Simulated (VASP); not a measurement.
**Al: electric field gradients with PBEsol**

Al:

```
Al
1.0
     0.00000    1.96326    2.02398
     1.96326    0.00000    2.02398
     1.96326    1.96326    0.00000
Al
1
Cartesian
  0.0000 0.0000 0.0000
```

This cell differs from its parent crystal: equal xx and yy strain of -3 %.

| Item | Value |
| --- | --- |
| Program | VASP 6.6.1 |
| Task | electric field gradients |
| Functional | PBEsol |
| Potentials or basis | VASP PAW PBE potentials, release 64 (Al) |
| Cutoff | 400 eV |
| k mesh | 14 × 14 × 14 |
| Occupations | fermi-dirac, width 0.05 eV |
| Spin | no spin polarisation |
| Dipole correction | no |
| Further INCAR settings | ALGO = Normal; EDIFF = 1e-08; NBANDS = 8 |

* Pressure: 3.2 GPa
* Band gap on the k mesh: zero (an odd number of electrons rules out a gap without spin polarisation)
* Largest electric field gradient by atom: Al +1.6 V/Å²

Stress tensor (GPa, compression positive):
```
3.85 0.00 0.00
0.00 3.85 0.00
0.00 0.00 1.92
```

Levels at points of the mesh, in eV from the Fermi level:
| k point | band 1 | band 2 | band 3 | band 4 | band 5 | band 6 |
| --- | --- | --- | --- | --- | --- | --- |
| (0.00, 0.00, 0.00) | -11.50 | 12.72 | 13.06 | 13.06 | 14.83 | 14.83 |
| (0.50, 0.00, 0.00) | -4.79 | -4.43 | 11.34 | 11.57 | 12.08 | 12.43 |
| (0.50, 0.50, 0.00) | -3.33 | -2.02 | 5.53 | 6.27 | 6.27 | 10.01 |
| (0.50, 0.00, 0.50) | -2.87 | -1.39 | 5.18 | 5.59 | 5.80 | 9.44 |

Electric field gradients, principal values (V/Å²):
```csv
atom,least,middle,greatest (by size)
1 Al,-0.813,-0.813,1.626
```

It took 16 s on 1 thread of Intel Xeon 8481C, with other jobs on the host, peak memory 0.12 GiB.

Caveat: the cell differs from its parent crystal (equal xx and yy strain of -3 %); the cell stands under pressure; without QUAD_EFG the Cq values of the log hold for a quadrupole moment of 1 mb, not for the nuclei; the PAW data sets were made with another functional, which shifts forces and pressure a little.
